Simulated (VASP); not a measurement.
# BeZn15O15 (a cell with a defect) (vacancy hop of O beside Be) in VASP: notebook, part 2 of 2

VASP 6.6.1.

### Step 3. Single point, PBE

File INCAR:

```
ALGO = Normal ; EDIFF = 1E-6
ENCUT = 520 ; GGA = PE
GGA_COMPAT = False ; ISIF = 2
ISMEAR = -1 ; LASPH = True
LCHARG = False ; LREAL = Auto
LWAVE = False ; NBANDS = 157
NELM = 120 ; PREC = Accurate
SIGMA = 0.01
```

File KPOINTS:

```
k-points
0
Gamma
  1 1 1
```

File POSCAR:

```
BeZn15O15
1.0
    6.5598299800      0.0000000000      0.0000000000
   -3.2799149900      5.6809794100      0.0000000000
    0.0000000000      0.0000000000     10.5880969600
Zn O Be
15 15 1
Direct
    0.3304147917      0.1653804621      0.2548751688
    0.1596382294      0.3273403872      0.0028960823
    0.3393241544      0.1698576830      0.7485942970
    0.1637337299      0.3359374964      0.5023911304
    0.3279883575      0.6641888181      0.2485807421
    0.1596316440      0.8326738505      0.0028898489
    0.3280987461      0.6642266637      0.7565270728
    0.1637742823      0.8282533099      0.5024027472
    0.8265430536      0.1655262116      0.2548351238
    0.6613042793      0.3308563303      0.0008318775
    0.8223704787      0.1699015135      0.7486820370
    0.8265323426      0.6613880686      0.2548637409
    0.6650797655      0.8327256022      0.0029161992
    0.8223719023      0.6528251085      0.7486622979
    0.6562010504      0.8283133348      0.5024273030
    0.1590413937      0.3264741634      0.1933195368
    0.3290879989      0.1647318063      0.9363599557
    0.1603037590      0.3288110844      0.6894486353
    0.3279809320      0.6641974434      0.4369568977
    0.1590072186      0.8329079651      0.1933056533
    0.3281575180      0.6642722544      0.9442925426
    0.1603126511      0.8318586742      0.6894594022
    0.8048721735      0.1872300396      0.4484294031
    0.6610683836      0.3307244868      0.1883698277
    0.8275352876      0.1648136584      0.9364488290
    0.3739434615      0.1871638538      0.4484479145
    0.8048626527      0.6180508230      0.4484597202
    0.6657089846      0.8330398085      0.1933295481
    0.8275296940      0.6631129473      0.9364306010
    0.6635163636      0.8319503837      0.6894769691
    0.6612050140      0.3308047547      0.4569959095
```

Potentials or basis: VASP PAW PBE potentials, release 64 (Zn, O, Be).

Launch:

```bash
cat potpaw_PBE.64/Zn/POTCAR potpaw_PBE.64/O/POTCAR potpaw_PBE.64/Be/POTCAR > POTCAR
mpirun -np 1 vasp_gam > vasp.out
```

OUTCAR:

```text
EDIFF = 1E-6
   ENCUT = 520
   GGA = PE
   ISIF = 2
   ISMEAR = -1
   LASPH = True
   LREAL = Auto
   NELM = 120
   PREC = Accurate

 ion  position               nearest neighbor table
   1  0.330  0.165  0.255-  16 2.00  20 2.00  24 2.01  26 2.06
   2  0.160  0.327  0.003-  21 2.01  25 2.01  17 2.01  16 2.02
   3  0.339  0.170  0.749-  17 1.99  18 2.02  22 2.02
   4  0.164  0.336  0.502-  18 1.98  19 1.99  23 2.13  26 2.13
   5  0.328  0.664  0.249-  19 1.99  20 2.01  16 2.01  28 2.01
   6  0.160  0.833  0.003-  21 2.01  29 2.01  17 2.01  20 2.02
   7  0.328  0.664  0.757-  21 1.99  30 2.03  22 2.03  18 2.03
   8  0.164  0.828  0.502-  22 1.98  19 1.99  27 2.13  26 2.13
   9  0.827  0.166  0.255-  28 2.00  16 2.00  24 2.01  23 2.06
  10  0.661  0.331  0.001-  24 1.99  29 2.01  25 2.01  17 2.01
  11  0.822  0.170  0.749-  25 1.99  18 2.02  30 2.02
  12  0.827  0.661  0.255-  28 2.00  20 2.00  24 2.01  27 2.06
  13  0.665  0.833  0.003-  21 2.01  29 2.01  25 2.01  28 2.02
  14  0.822  0.653  0.749-  29 1.99  22 2.02  30 2.02
  15  0.656  0.828  0.502-  30 1.98  19 1.99  27 2.13  23 2.13
  16  0.159  0.326  0.193-   1 2.00   9 2.00   5 2.01   2 2.02
  17  0.329  0.165  0.936-   3 1.99  10 2.01   6 2.01   2 2.01
  18  0.160  0.329  0.689-   4 1.98   3 2.02  11 2.02   7 2.03
  19  0.328  0.664  0.437-  15 1.99   4 1.99   8 1.99   5 1.99
  20  0.159  0.833  0.193-  12 2.00   1 2.00   5 2.01   6 2.02
[... 8 lines left out ...]
  29  0.828  0.663  0.936-  14 1.99  10 2.01  13 2.01   6 2.01
  30  0.664  0.832  0.689-  15 1.98  11 2.02  14 2.02   7 2.03
  31  0.661  0.331  0.457-  23 1.63  27 1.63  26 1.63

  LATTYP: Found a hexagonal cell.
 ALAT       =     6.5598299800
 C/A-ratio  =     1.6140810040

  Lattice vectors:

 A1 = (   6.5598299800,   0.0000000000,   0.0000000000)
 A2 = (  -3.2799149900,   5.6809794100,   0.0000000000)
 A3 = (   0.0000000000,   0.0000000000,  10.5880969600)

Analysis of symmetry for initial positions (statically):
=====================================================================
 Subroutine PRICEL returns:
 Original cell was already a primitive cell.

 Routine SETGRP: Setting up the symmetry group for a
[... 179 lines left out ...]
   GGA     = PE    functional components
   LHFCALC =     F    Hartree Fock is set to
   AEXX    =    0.0000 exact exchange contribution
   IVDW    =     0    specifies the selected vdW correction
   LEPSILON=     F    determine dielectric tensor
   LRPA    =     F    only Hartree local field effects (RPA)
 non-spin polarized calculation
  energy-cutoff  :      520.00
  volume of cell :      394.58
 maximum number of plane-waves:      5306
 NGX is ok and might be reduce to    50
   NGX = 25   NGY = 25   NGZ = 39

 number of electron     271.9999995 magnetization

 Free energy of the ion-electron system (eV)
  ---------------------------------------------------
  ext. energy  EPLUGINS =         0.00000000
  ---------------------------------------------------
  free energy    TOTEN  =      -135.13950052 eV

  energy without entropy =     -135.13950052  energy(sigma->0) =     -135.13950052

 E-fermi :   1.1539     XC(G=0): -10.4869

 val. band max:        0.8276431871   @ k =   0.0000   0.0000   0.0000
 cond. band min:       2.6309991088   @ k =   0.0000   0.0000   0.0000
 fundamental gap:      1.8033559217
 Fermi energy:         1.1539328039

 k-point     1 :       0.0000    0.0000    0.0000
  band No.  band energies     occupation
      1     -16.8582      2.00000
      2     -16.5538      2.00000
      3     -16.5031      2.00000
      4     -16.3133      2.00000
      5     -16.2889      2.00000
      6     -16.2888      2.00000
[... 140 lines left out ...]
    147       6.4306      0.00000
    148       6.4306      0.00000
 [bands above 148 left out]

------------------------ aborting loop because EDIFF is reached ----------------------------------------

  FORCE on cell =-STRESS in cart. coord.  units (eV):
  Direction    XX          YY          ZZ          XY          YZ          ZX
  --------------------------------------------------------------------------------------
  -------------------------------------------------------------------------------------
  Total       -1.7603069     -1.7717298     -5.1079299      0.0076483      0.0045321      0.0059362
  in kB       -7.1476827     -7.1940652    -20.7406234      0.0310556      0.0184024      0.0241036
  external PRESSURE =     -11.6941238 kB  Pullay stress =       0.0000000 kB

 VOLUME and BASIS-vectors are now :
 -----------------------------------------------------------------------------
  energy-cutoff  :      520.00
  volume of cell :      394.58
      direct lattice vectors                 reciprocal lattice vectors
     6.559829980  0.000000000  0.000000000     0.152442975  0.088012993  0.000000000
    -3.279914990  5.680979410  0.000000000     0.000000000  0.176025986  0.000000000
     0.000000000  0.000000000 10.588096960     0.000000000  0.000000000  0.094445678

 POSITION                                       TOTAL-FORCE (eV/Angst)
 -----------------------------------------------------------------------------------
      1.62503      0.93952      2.69864         0.000584      0.000167      0.011188
     -0.02645      1.85961      0.03066         0.001187     -0.004318     -0.000310
      1.66879      0.96496      7.92619         0.042369      0.023914     -0.028236
     -0.02778      1.90845      5.31937         0.001269     -0.026849     -0.017689
     -0.02694      3.77324      2.63200         0.000435     -0.000221     -0.007700
     -1.68394      4.73040      0.03060        -0.003276      0.003109     -0.000805
[... 23 lines left out ...]
      1.62383      4.72629      7.30025        -0.004430     -0.003260      0.010923
      3.25238      1.87930      4.83872         0.000993      0.000325      0.018305
 -----------------------------------------------------------------------------------
    total drift:                               -0.008256      0.001371      0.004015

  FREE ENERGIE OF THE ION-ELECTRON SYSTEM (eV)
  ---------------------------------------------------
  free  energy   TOTEN  =      -135.1395005218 eV

  energy  without entropy=     -135.1395005218  energy(sigma->0) =     -135.13950052
```

OSZICAR:

```text
N       E                     dE             d eps       ncg     rms          rms(c)
DAV:   1     0.493231156035E+04    0.49323E+04   -0.13091E+05   314   0.281E+03
DAV:   2     0.111446168175E+04   -0.38178E+04   -0.36790E+04   314   0.800E+02
DAV:   3     0.826233695788E+01   -0.11062E+04   -0.10200E+04   327   0.316E+02
[... 11 lines left out ...]
DAV:  15    -0.135139487472E+03   -0.38965E-04   -0.49776E-04   412   0.166E-01    0.307E-02
DAV:  16    -0.135139493180E+03   -0.57088E-05   -0.93626E-05   364   0.115E-01    0.135E-02
DAV:  17    -0.135139501051E+03   -0.78701E-05   -0.54188E-05   420   0.531E-02    0.113E-02
DAV:  18    -0.135139500103E+03    0.94789E-06   -0.26834E-05   396   0.502E-02    0.439E-03
DAV:  19    -0.135139500522E+03   -0.41902E-06   -0.40612E-06   300   0.115E-02
   1 F= -.13513950E+03 E0= -.13513950E+03  d E =-.896415E-14
```

stdout:

```text
POSCAR found type information on POSCAR ZnO Be
 POSCAR found :  3 types and      31 ions
 scaLAPACK will be used
 LDA part: xc-table for (Slater+PW92), standard interpolation
 POSCAR, INCAR and KPOINTS ok, starting setup
 FFT: planning ... GRIDC
 FFT: planning ... GRID_SOFT
 FFT: planning ... GRID
 WAVECAR not read
 entering main loop
```

Wall time 1.7 min (1 thread of Intel Xeon 6975P-C (Granite Rapids), shared host); peak memory 0.45 GiB.

What came out:

```
Free energy            : -135.1395 eV
Pressure               : -1.2 GPa
Largest force          : 0.056 eV/Å
Band gap on the k mesh : 1.80 eV
```

Forces in eV/Å, atoms in the order of the input:
```
Zn   0.001  0.000  0.011
Zn   0.001 -0.004  0.000
Zn   0.042  0.024 -0.028
Zn   0.001 -0.027 -0.018
Zn   0.000  0.000 -0.008
Zn  -0.003  0.003 -0.001
Zn  -0.001 -0.001 -0.011
Zn  -0.022  0.013 -0.018
Zn   0.001 -0.002  0.012
Zn   0.001  0.001 -0.003
Zn  -0.041  0.024 -0.028
Zn  -0.001  0.002  0.012
Zn   0.003  0.001 -0.002
Zn   0.000 -0.047 -0.028
Zn   0.022  0.012 -0.018
O    0.004 -0.002 -0.002
O    0.000  0.000  0.011
O   -0.001  0.004  0.012
O   -0.002 -0.002 -0.020
O    0.000  0.006 -0.002
O   -0.004 -0.002  0.011
O    0.002 -0.002  0.010
O   -0.003  0.000  0.018
O    0.001  0.001  0.005
O   -0.004  0.002  0.012
O    0.005  0.004  0.016
O   -0.001 -0.002  0.018
O    0.002  0.001 -0.002
O   -0.001 -0.003  0.011
O   -0.004 -0.003  0.011
Be   0.001  0.000  0.018
```

Levels at points of the mesh, in eV from the valence-band top:
```tsv
k point	band 134	band 135	band 136	band 137	band 138	band 139
(0.00, 0.00, 0.00)	-0.26	0.00	0.00	1.80	3.06	3.77
```

Caveat: the k points lie up to 1.11 Å⁻¹ apart.

### Step 4. Single point, PBE

File INCAR:

```
SYSTEM = BeZn15O15
  PREC = Accurate
  ENCUT = 520
  EDIFF = 1E-6
  ISMEAR = -1
  SIGMA = 0.01
  LREAL = Auto
  LASPH = .TRUE.
  NELM = 120
  ALGO = Normal
  ISIF = 2
  LWAVE = .FALSE.
  LCHARG = .TRUE.
  GGA = PE
  LELF = .TRUE.
  LVHAR = .TRUE.
  NBANDS = 157
  NELECT = 270.0
  GGA_COMPAT = .FALSE.
```

File KPOINTS:

```
Automatic mesh
0
G
  1 1 1
  0 0 0
```

File POSCAR:

```
BeZn15O15
1.0
    6.5598299800      0.0000000000      0.0000000000
   -3.2799149900      5.6809794100      0.0000000000
    0.0000000000      0.0000000000     10.5880969600
Zn O Be
15 15 1
Direct
    0.3371803610      0.1687080209      0.2514313933
    0.1688951244      0.3373934663      0.0076978276
    0.2885718836      0.1444387754      0.7594650309
    0.1685254713      0.3359287707      0.4930583075
    0.3340661759      0.6671497194      0.2499633086
    0.1688988390      0.8317064223      0.0076911511
    0.3340980723      0.6671550076      0.7547599892
    0.1685313440      0.8328145851      0.4930543844
    0.8325012680      0.1687120549      0.2512695394
    0.6670721754      0.3336527950      0.0011279417
    0.8567661940      0.1444598804      0.7593808352
    0.8325159257      0.6640523778      0.2512817329
    0.6633895662      0.8317777041      0.0075894392
    0.8568409075      0.7125525485      0.7593459745
    0.6653607801      0.8328116295      0.4930397923
    0.1658164436      0.3306968413      0.1925109121
    0.3336541408      0.1669468823      0.9368361477
    0.1667848761      0.3326043778      0.6830747089
    0.3340605553      0.6671391281      0.4363722009
    0.1658398337      0.8353678117      0.1924920027
    0.3338590890      0.6670330090      0.9397201183
    0.1668916786      0.8345001899      0.6830661813
    0.8111748054      0.1899776288      0.4438261801
    0.6674023591      0.3338385861      0.1854915767
    0.8338027327      0.1670035545      0.9366985842
    0.3798228411      0.1900287391      0.4437932392
    0.8112090782      0.6214189809      0.4438320119
    0.6705065276      0.8353679531      0.1923857674
    0.8338269014      0.6670219488      0.9366633291
    0.6685584886      0.8343727207      0.6830897531
    0.6675218056      0.3338764324      0.4471323803
```

Launch:

```bash
cat potpaw_PBE.64/Zn/POTCAR potpaw_PBE.64/O/POTCAR potpaw_PBE.64/Be/POTCAR > POTCAR
mpirun -np 1 vasp_gam > vasp.out
```

Wall time 1.9 min (1 thread of Intel Xeon 6975P-C (Granite Rapids), shared host); peak memory 0.45 GiB.

The run converged. Its results:

| Item | Value |
| --- | --- |
| Free energy | -136.7899 eV |
| Largest force | 0.047 eV/Å |

Forces in eV/Å, atoms in the order of the input:
```
Zn  -0.005 -0.003  0.015
Zn   0.003 -0.013 -0.023
Zn   0.026  0.014 -0.013
Zn  -0.003 -0.012 -0.022
Zn   0.001  0.000 -0.005
Zn  -0.010  0.009 -0.024
Zn  -0.002  0.000 -0.014
Zn  -0.012  0.004 -0.022
Zn   0.002 -0.004  0.027
Zn   0.000  0.000 -0.029
Zn  -0.027  0.013 -0.016
Zn  -0.002  0.003  0.027
Zn   0.014  0.008 -0.022
Zn  -0.002 -0.030 -0.016
Zn   0.009  0.004 -0.020
O    0.001  0.004  0.009
O    0.006  0.004  0.029
O   -0.001  0.041 -0.024
O    0.004  0.003  0.002
O    0.002 -0.001  0.010
O   -0.003 -0.003  0.004
O    0.034 -0.021 -0.024
O   -0.008  0.008  0.019
O   -0.002 -0.001  0.017
O   -0.002  0.005  0.033
O    0.012  0.007  0.023
O    0.002 -0.010  0.019
O   -0.001 -0.001  0.011
O    0.003 -0.004  0.033
O   -0.033 -0.019 -0.027
Be  -0.004 -0.003  0.022
```

Levels at points of the mesh, in eV from the Fermi level:
```
           k point  band 131  band 132  band 133  band 134  band 135  band 136  band 137  band 138  band 139  band 140
(0.00, 0.00, 0.00)     -0.64     -0.64     -0.50     -0.12     -0.12      0.11      2.12      2.99      3.26      4.65
```

Caveat: the k points lie up to 1.11 Å⁻¹ apart; the cell carries a net charge on a neutralising background, which shifts energy and pressure; the cell is charged against a uniform background, so pressure and absolute levels hang on convention.
